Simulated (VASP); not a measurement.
# Fe (Fm-3m) in VASP: notebook

Fe is run at these levels: PBE; tasks: single point.

Everything below comes from runs of VASP 6.6.1. Logs are shortened: lines on timing, memory, paths and dates and some standing lists are left out, and cuts for length are marked.

### Step 1. The cell of the first run

It takes space group Fm-3m (No. 225, cubic). Conventional cell: a = 3.483 Å, b = 3.483 Å, c = 3.483 Å, α = 90.00°, β = 90.00°, γ = 90.00°. Fe (site symmetry m-3m) has 12 Fe at 2.46 Å within 3.3 Å.

### Step 2. Single point, PBE, collinear spin, ferromagnetic start

INCAR

```
PREC = Accurate
ENCUT = 520
EDIFF = 1E-6
ISMEAR = -1
SIGMA = 0.05
LREAL = False
LASPH = True
NELM = 150
ALGO = Normal
ISIF = 2
LWAVE = False
LCHARG = False
ISPIN = 2
MAGMOM = 3
LORBIT = 11
LMAXMIX = 4
GGA = PE
NBANDS = 14
```

KPOINTS

```
Automatic mesh
0
Gamma
  18 18 18
```

POSCAR

```
Fe
1.0
    0.0000000000      1.7413206381      1.7413206381
    1.7413206381      0.0000000000      1.7413206381
    1.7413206381      1.7413206381      0.0000000000
Fe
1
Direct
    0.0000000000      0.0000000000      0.0000000000
```

Potentials or basis: VASP PAW PBE potentials, release 64 (Fe).

The run is started by

```
$ cat potpaw_PBE.64/Fe/POTCAR > POTCAR
$ mpirun -np 1 vasp_std > vasp.out
```

OUTCAR:

```text
PREC = Accurate
   ENCUT = 520
   EDIFF = 1E-6
   ISMEAR = -1
   LREAL = False
   LASPH = True
   NELM = 150
   ISIF = 2
   ISPIN = 2
   LORBIT = 11
   GGA = PE

 ion  position               nearest neighbor table
   1  0.000  0.000  0.000-

  LATTYP: Found a face centered cubic cell.
 ALAT       =     3.4826412762

  Lattice vectors:

 A1 = (   0.0000000000,   1.7413206381,   1.7413206381)
 A2 = (   1.7413206381,   0.0000000000,   1.7413206381)
 A3 = (   1.7413206381,   1.7413206381,   0.0000000000)

Analysis of symmetry for initial positions (statically):
=====================================================================
 Subroutine PRICEL returns:
 Original cell was already a primitive cell.

 Routine SETGRP: Setting up the symmetry group for a
 face centered cubic supercell.

 Subroutine GETGRP returns: Found 48 space group operations
 (whereof 48 operations were pure point group operations)
 out of a pool of 48 trial point group operations.

The static configuration has the point symmetry O_h .

Analysis of symmetry for dynamics (positions and initial velocities):
=====================================================================
 Subroutine PRICEL returns:
 Original cell was already a primitive cell.

 Routine SETGRP: Setting up the symmetry group for a
 face centered cubic supercell.

 Subroutine GETGRP returns: Found 48 space group operations
 (whereof 48 operations were pure point group operations)
 out of a pool of 48 trial point group operations.

The dynamic configuration has the point symmetry O_h .

Analysis of structural, dynamic, and magnetic symmetry:
=====================================================================
 Subroutine PRICEL returns:
 Original cell was already a primitive cell.

 Routine SETGRP: Setting up the symmetry group for a
 face centered cubic supercell.

 Subroutine GETGRP returns: Found 48 space group operations
 (whereof 48 operations were pure point group operations)
 out of a pool of 48 trial point group operations.

The overall configuration has the point symmetry O_h .

 Subroutine INISYM returns: Found 48 space group operations
 (whereof 48 operations are pure point group operations),
 and found     1 'primitive' translations

----------------------------------------------------------------------------------------

                                     Primitive cell

  volume of cell :      10.5601

  direct lattice vectors                    reciprocal lattice vectors
     0.000000000  1.741320638  1.741320638    -0.287138387  0.287138387  0.287138387
     1.741320638  0.000000000  1.741320638     0.287138387 -0.287138387  0.287138387
     1.741320638  1.741320638  0.000000000     0.287138387  0.287138387 -0.287138387

  length of vectors
     2.462599263  2.462599263  2.462599263     0.497338276  0.497338276  0.497338276

  position of ions in fractional coordinates (direct lattice)
     0.000000000  0.000000000  0.000000000

  ion indices of the primitive-cell ions
   primitive index   ion index
                 1           1

----------------------------------------------------------------------------------------

 KPOINTS: Automatic mesh

Automatic generation of k-mesh.
 Grid dimensions read from file:
 generate k-points for:   18   18   18

 Generating k-lattice:

  Cartesian coordinates                     Fractional coordinates (reciprocal lattice)
    -0.015952133  0.015952133  0.015952133     0.055555556  0.000000000  0.000000000
     0.015952133 -0.015952133  0.015952133     0.000000000  0.055555556  0.000000000
     0.015952133  0.015952133 -0.015952133     0.000000000  0.000000000  0.055555556

  Length of vectors
     0.027629904  0.027629904  0.027629904

  Shift w.r.t. Gamma in fractional coordinates (k-lattice)
     0.000000000  0.000000000  0.000000000

 Subroutine IBZKPT returns following result:
 ===========================================

 Found    195 irreducible k-points:

 Following reciprocal coordinates:
            Coordinates               Weight
  0.000000  0.000000  0.000000      1.000000
  0.055556  0.000000  0.000000      8.000000
  0.111111  0.000000  0.000000      8.000000
  0.166667  0.000000  0.000000      8.000000
  0.222222  0.000000  0.000000      8.000000
  0.277778  0.000000  0.000000      8.000000
[... 16 lines left out ...]
 -0.277778  0.055556  0.000000     24.000000
 -0.222222  0.055556  0.000000     24.000000
 [... further k-points ...]
   k-points           NKPTS =    195   k-points in BZ     NKDIM =    195   number of bands    NBANDS=     14
   number of dos      NEDOS =    301   number of ions     NIONS =      1
   total plane-waves  NPLWV =   5832
   dimension x,y,z NGX =    18 NGY =   18 NGZ =   18
   dimension x,y,z NGXF=    36 NGYF=   36 NGZF=   36
   ions per type =               1
   NGX,Y,Z   is equivalent  to a cutoff of  12.15, 12.15, 12.15 a.u.
   NGXF,Y,Z  is equivalent  to a cutoff of  24.30, 24.30, 24.30 a.u.
 SYSTEM =  unknown system
   PREC   = accura    normal or accurate (medium, high low for compatibility)
   ISTART =      0    job   : 0-new  1-cont  2-samecut
   ICHARG =      2    charge: 1-file 2-atom 10-const
   ISPIN  =      2    spin polarized calculation?
   LNONCOLLINEAR =      F non collinear calculations
   LSORBIT =      F    spin-orbit coupling
   LASPH  =      T    aspherical Exc in radial PAW
   ENCUT  =  520.0 eV  38.22 Ry    6.18 a.u.   4.58  4.58  4.58*2*pi/ulx,y,z
   NELM   =    150;   NELMIN=  2; NELMDL= -5     # of ELM steps
   EDIFF  = 0.1E-05   stopping-criterion for ELM
   LREAL  =      F    real-space projection
   EDIFFG = 0.1E-04   stopping-criterion for IOM
   NSW    =      0    number of steps for IOM
   IBRION =     -1    ionic relax: 0-MD 1-quasi-New 2-CG
   NFREE  =      0    steps in history (QN), initial steepest desc. (CG)
   ISIF   =      2    stress and relaxation
   ISYM   =      2    0-nonsym 1-usesym 2-fastsym
   POTIM  = 0.5000    time-step for ionic-motion
   TEBEG  =    0.0;   TEEND  =   0.0 temperature during run
   PSTRESS=    0.0 pullay stress
   NELECT =       8.0000    total number of electrons
   NUPDOWN=      -1.0000    fix difference up-down
   EMIN   =  10.00;   EMAX   =-10.00  energy-range for DOS
   EFERMI =   0.00;   METHOD = LEGACY
   ISMEAR =    -1;   SIGMA  =   0.05  broadening in eV -4-tet -1-fermi 0-gaus
   EFERMI_NEDOS =   21; number of points for ismear=-14 and -15
   IALGO  =     38    algorithm
   IMIX   =      4    mixing-type and parameters
     AMIX     =   0.40;   BMIX     =  1.00
     AMIX_MAG =   1.60;   BMIX_MAG =  1.00
  volume/ion in A,a.u.               =      10.56        71.26
  Fermi-wavevector in a.u.,A,eV,Ry     =   1.492391  2.820211 30.303334  2.227232
  Thomas-Fermi vector in A             =   2.604925
   LORBIT       =     11    0 simple, 1 ext, 2 COOP (PROOUT), +10 PAW based schemes
   GGA     = PE    functional components
   LHFCALC =     F    Hartree Fock is set to
   AEXX    =    0.0000 exact exchange contribution
   IVDW    =     0    specifies the selected vdW correction
   LEPSILON=     F    determine dielectric tensor
   LRPA    =     F    only Hartree local field effects (RPA)
 spin polarized calculation
  energy-cutoff  :      520.00
  volume of cell :       10.56
 maximum number of plane-waves:       296
   NGX =  9   NGY =  9   NGZ =  9

 number of electron       8.0000002 magnetization       1.0459959

 Free energy of the ion-electron system (eV)
  ---------------------------------------------------
  ext. energy  EPLUGINS =         0.00000000
  ---------------------------------------------------
  free energy    TOTEN  =        -8.10180298 eV

  energy without entropy =       -8.09012511  energy(sigma->0) =       -8.09596404

 E-fermi :   6.5793     XC(G=0): -13.5708

 val. band max:        6.5769651175   @ k =   0.5000   0.4444   0.0000
 cond. band min:       6.5833914079   @ k =   0.2222   0.1667   0.0000
 fundamental gap:      0.0064262904
 Fermi energy:         6.5792672435

 spin component 1

 k-point     1 :       0.0000    0.0000    0.0000
  band No.  band energies     occupation
      1      -2.2478      1.00000
      2       4.6197      1.00000
      3       4.6198      1.00000
      4       4.6198      1.00000
      5       5.6795      1.00000
      6       5.6795      1.00000
      7      29.6052      0.00000
      8      34.6643      0.00000
      9      34.6643      0.00000
     10      34.6643      0.00000
     11      38.1224      0.00000
     12      38.1225      0.00000
     13      38.1225      0.00000
     14      40.0581      0.00000

 k-point     2 :       0.0556    0.0000    0.0000
  band No.  band energies     occupation
      1      -2.1194      1.00000
      2       4.5745      1.00000
      3       4.6559      1.00000
      4       4.6559      1.00000
      5       5.6631      1.00000
      6       5.6631      1.00000
      7      29.4435      0.00000
      8      33.1569      0.00000
      9      34.5010      0.00000
     10      34.5010      0.00000
     11      38.3931      0.00000
     12      38.3931      0.00000
     13      38.6443      0.00000
     14      41.3011      0.00000
[... 343 lines left out ...]
      1       0.7731      1.00000
      2       4.1898      1.00000
      3       4.6003      1.00000
      4       4.6639      1.00000
      5       6.0323      0.99998
      6       6.4858      0.86645
      7      20.3317      0.00000
      8      28.6113      0.00000
      9      32.0242      0.00000
     10      35.0224      0.00000
     11      35.9565      0.00000
     12      37.3786      0.00000
     13      41.5726      0.00000
     14      45.5050      0.00000

 k-point    24 :      -0.2222    0.0556    0.0000
  band No.  band energies     occupation
      1      -0.0078      1.00000
      2       4.0925      1.00000
      3       4.7381      1.00000
      4       4.8045      1.00000
      5       5.7202      1.00000
      6       6.1530      0.99980
      7      22.8617      0.00000
      8      29.0355      0.00000
      9      32.5746      0.00000
     10      35.1072      0.00000
     11      37.2504      0.00000
     12      37.3740      0.00000
     13      41.6871      0.00000
     14      43.7467      0.00000

 [... further k-points ...]

 spin component 2

 k-point     1 :       0.0000    0.0000    0.0000
  band No.  band energies     occupation
      1      -2.1359      1.00000
      2       5.3341      1.00000
      3       5.3342      1.00000
      4       5.3342      1.00000
      5       7.2984      0.00000
      6       7.2985      0.00000
      7      29.4358      0.00000
      8      34.9484      0.00000
      9      34.9484      0.00000
     10      34.9484      0.00000
     11      38.3430      0.00000
     12      38.3430      0.00000
     13      38.3430      0.00000
     14      39.7141      0.00000

 k-point     2 :       0.0556    0.0000    0.0000
  band No.  band energies     occupation
      1      -2.0072      1.00000
      2       5.2838      1.00000
      3       5.3721      1.00000
      4       5.3721      1.00000
      5       7.2788      0.00000
      6       7.2788      0.00000
      7      29.3078      0.00000
      8      33.3746      0.00000
      9      34.7923      0.00000
     10      34.7923      0.00000
     11      38.6034      0.00000
     12      38.6034      0.00000
     13      38.7079      0.00000
     14      41.1605      0.00000
[... 343 lines left out ...]
      1       0.9662      1.00000
      2       4.7305      1.00000
      3       5.6458      1.00000
      4       5.7403      1.00000
      5       7.2594      0.00000
      6       7.7463      0.00000
      7      20.6720      0.00000
      8      28.6312      0.00000
      9      32.2268      0.00000
     10      35.3484      0.00000
     11      36.2652      0.00000
     12      37.5568      0.00000
     13      41.6871      0.00000
     14      45.9688      0.00000

 k-point    24 :      -0.2222    0.0556    0.0000
  band No.  band energies     occupation
      1       0.1334      1.00000
      2       4.7084      1.00000
      3       5.6943      1.00000
      4       5.7610      1.00000
      5       7.0677      0.00006
      6       7.5168      0.00000
      7      23.1502      0.00000
      8      29.0815      0.00000
      9      32.7667      0.00000
     10      35.4314      0.00000
     11      37.3396      0.00000
     12      37.6458      0.00000
     13      41.7897      0.00000
     14      44.2247      0.00000

 [... further k-points ...]

------------------------ aborting loop because EDIFF is reached ----------------------------------------

  FORCE on cell =-STRESS in cart. coord.  units (eV):
  Direction    XX          YY          ZZ          XY          YZ          ZX
  --------------------------------------------------------------------------------------
  -------------------------------------------------------------------------------------
  Total       -0.0064987     -0.0064987     -0.0064987      0.0000000      0.0000000      0.0000000
  in kB       -0.9859901     -0.9859901     -0.9859901      0.0000000      0.0000000      0.0000000
  external PRESSURE =      -0.9859901 kB  Pullay stress =       0.0000000 kB

 VOLUME and BASIS-vectors are now :
 -----------------------------------------------------------------------------
  energy-cutoff  :      520.00
  volume of cell :       10.56
      direct lattice vectors                 reciprocal lattice vectors
     0.000000000  1.741320638  1.741320638    -0.287138387  0.287138387  0.287138387
     1.741320638  0.000000000  1.741320638     0.287138387 -0.287138387  0.287138387
     1.741320638  1.741320638  0.000000000     0.287138387  0.287138387 -0.287138387

 POSITION                                       TOTAL-FORCE (eV/Angst)
 -----------------------------------------------------------------------------------
      0.00000      0.00000      0.00000         0.000000     -0.000000      0.000000
 -----------------------------------------------------------------------------------
    total drift:                                0.000000      0.000000     -0.000000

  FREE ENERGIE OF THE ION-ELECTRON SYSTEM (eV)
  ---------------------------------------------------
  free  energy   TOTEN  =        -8.1018029809 eV

  energy  without entropy=       -8.0901251084  energy(sigma->0) =       -8.09596404

 total charge

# of ion       s       p       d       tot
------------------------------------------
    1        0.522   0.604   6.298   7.425

 magnetization (x)

# of ion       s       p       d       tot
------------------------------------------
    1       -0.006  -0.020   1.061   1.035
```

Wall time 38 s (1 thread of Intel Xeon Platinum 8124M at 3.00GHz (Skylake/Cascade Lake), shared host); peak memory 0.16 GiB.

What came out:

```
Free energy                                           : -8.1018 eV
Pressure                                              : -0.1 GPa
Net moment                                            : 1.05 μB per cell
Site moments                                          : Fe +1.03 μB
Valence electrons inside the program's atomic spheres : Fe 7.42
```

Levels at points of the mesh, in eV from the Fermi level:
Spin up:
| k point | band 1 | band 2 | band 3 | band 4 | band 5 | band 6 | band 7 | band 8 |
| --- | --- | --- | --- | --- | --- | --- | --- | --- |
| (0.00, 0.00, 0.00) | -8.83 | -1.96 | -1.96 | -1.96 | -0.90 | -0.90 | 23.03 | 28.09 |
| (0.50, 0.00, 0.00) | -4.96 | -2.27 | -2.27 | 0.04 | 0.35 | 0.35 | 7.69 | 21.59 |
| (0.50, 0.50, 0.00) | -5.30 | -4.35 | 0.06 | 0.76 | 0.76 | 3.02 | 10.92 | 15.69 |
Spin down:
```tsv
k point	band 1	band 2	band 3	band 4	band 5	band 6	band 7	band 8	band 9
(0.00, 0.00, 0.00)	-8.72	-1.25	-1.25	-1.25	0.72	0.72	22.86	28.37	28.37
(0.50, 0.00, 0.00)	-4.52	-1.12	-1.12	0.13	1.52	1.52	8.24	21.44	26.47
(0.50, 0.50, 0.00)	-4.31	-3.79	1.59	1.59	1.75	3.12	11.75	15.92	15.92
```

### Step 3. Single point, PBE, collinear spin, ferromagnetic start (volume scaled by 1.02)

INCAR

```
SYSTEM = Fe
  PREC = Accurate
  ENCUT = 520
  EDIFF = 1E-7
  ISMEAR = -1
  SIGMA = 0.05
  LREAL = .FALSE.
  LASPH = .TRUE.
  NELM = 150
  ALGO = Normal
  ISIF = 2
  LWAVE = .FALSE.
  LCHARG = .FALSE.
  ISPIN = 2
  MAGMOM = 3
  LORBIT = 11
  LMAXMIX = 4
  GGA = PE
  NBANDS = 14
```

KPOINTS

```
regular mesh
0
G
  18 18 18
  0 0 0
```

POSCAR

```
Fe
1.0
    0.0000000000      1.7528528989      1.7528528989
    1.7528528989      0.0000000000      1.7528528989
    1.7528528989      1.7528528989      0.0000000000
Fe
1
Direct
    0.0000000000      0.0000000000      0.0000000000
```

Potentials or basis: VASP PAW PBE potentials, release 64 (Fe).

The run is started by

```
$ cat potpaw_PBE.64/Fe/POTCAR > POTCAR
$ mpirun -np 1 vasp_std > vasp.out
```

It took 46 s on 1 thread of Intel Xeon Platinum 8124M at 3.00GHz (Skylake/Cascade Lake), shared host; peak memory 0.16 GiB.

The run converged. Its results:

| Property | Result |
| --- | --- |
| Free energy | -8.0988 eV |
| Pressure | -4.3 GPa |
| Net moment | 1.11 μB per cell |
| Site moments | Fe +1.10 μB |
| Valence electrons inside the program's atomic spheres | Fe 7.38 |

Levels at points of the mesh, in eV from the Fermi level:
Spin up:
```csv
k point,band 2,band 3,band 4,band 5,band 6,band 7
"(0.00, 0.00, 0.00)",-1.93,-1.93,-1.93,-0.92,-0.92,22.87
"(0.50, 0.00, 0.00)",-2.25,-2.25,0.05,0.30,0.30,7.49
"(0.50, 0.50, 0.00)",-4.25,0.00,0.71,0.71,2.97,10.71
```
Spin down:
```
           k point  band 2  band 3  band 4  band 5  band 6  band 7
(0.00, 0.00, 0.00)   -1.16   -1.16   -1.16    0.78    0.78   22.69
(0.50, 0.00, 0.00)   -1.02   -1.02    0.13    1.55    1.55    8.08
(0.50, 0.50, 0.00)   -3.65    1.60    1.60    1.79    3.08   11.56
```

### Step 4. Single point, PBE, collinear spin, ferromagnetic start (volume scaled by 1.06)

INCAR

```
SYSTEM = Fe
PREC     = Accurate       ! precision mode
ENCUT    = 520            ! plane-wave cutoff, eV
EDIFF    = 1E-7           ! SCF threshold, eV
ISMEAR   = -1             ! smearing method
SIGMA    = 0.05           ! smearing width, eV
LREAL    = .FALSE.        ! projectors in reciprocal space
LASPH    = .TRUE.         ! aspherical terms in the spheres
NELM     = 150            ! most SCF steps
ALGO     = Normal         ! electronic algorithm
ISIF     = 2              ! what is computed and relaxed
LWAVE    = .FALSE.        ! write WAVECAR
LCHARG   = .FALSE.        ! write CHGCAR
ISPIN    = 2              ! spin polarisation
MAGMOM   = 3              ! initial moments
LORBIT   = 11             ! projections on sites
LMAXMIX  = 4              ! l up to which the mixer works
GGA      = PE             ! functional
NBANDS   = 14             ! bands
```

KPOINTS

```
Automatic mesh
0
G
  18 18 18
  0 0 0
```

POSCAR

```
Fe
1.0
    0.0000000000      1.7754728505      1.7754728505
    1.7754728505      0.0000000000      1.7754728505
    1.7754728505      1.7754728505      0.0000000000
Fe
1
Direct
    0.0000000000      0.0000000000      0.0000000000
```

The run is started by

```
$ cat potpaw_PBE.64/Fe/POTCAR > POTCAR
$ mpirun -np 1 vasp_std > vasp.out
```

Wall time 59 s (1 thread of Intel Xeon Platinum 8124M at 3.00GHz (Skylake/Cascade Lake), shared host); peak memory 0.17 GiB.

The run converged. Its results:

```
Free energy                                           : -8.0791 eV
Pressure                                              : -9.9 GPa
Net moment                                            : 1.33 μB per cell
Site moments                                          : Fe +1.32 μB
Valence electrons inside the program's atomic spheres : Fe 7.29
```

Levels at points of the mesh, in eV from the Fermi level:
Spin up:
```csv
k point,band 3,band 4,band 5,band 6,band 7,band 8
"(0.00, 0.00, 0.00)",-1.92,-1.92,-0.98,-0.98,22.57,27.19
"(0.50, 0.00, 0.00)",-2.22,0.07,0.18,0.18,7.10,21.17
"(0.50, 0.50, 0.00)",-0.11,0.56,0.56,2.89,10.28,15.08
```
Spin down:
| k point | band 1 | band 2 | band 3 | band 4 | band 5 | band 6 |
| --- | --- | --- | --- | --- | --- | --- |
| (0.00, 0.00, 0.00) | -8.36 | -0.92 | -0.92 | -0.92 | 0.93 | 0.93 |
| (0.50, 0.00, 0.00) | -4.10 | -0.79 | -0.79 | 0.15 | 1.66 | 1.66 |
| (0.50, 0.50, 0.00) | -3.82 | -3.31 | 1.71 | 1.71 | 1.89 | 3.00 |

### Step 5. Overview

```tsv
cell	gap on the mesh (eV)	pressure (GPa)	moment (μB)
a = 2.463 Å, angles 60.0°, 1 atom	none	-0.1	1.05
a = 2.479 Å, angles 60.0°, 1 atom	none	-4.3	1.11
a = 2.511 Å, angles 60.0°, 1 atom	none	-9.9	1.33
```

Alike in all rows: task single point; level PBE; potentials or basis VASP PAW PBE potentials, release 64 (Fe); spin collinear, ferromagnetic start; k mesh 18 × 18 × 18; cutoff (eV) 520; smearing fermi-dirac 0.05 eV.

Absolute energies hang on the potentials; compare differences alone.
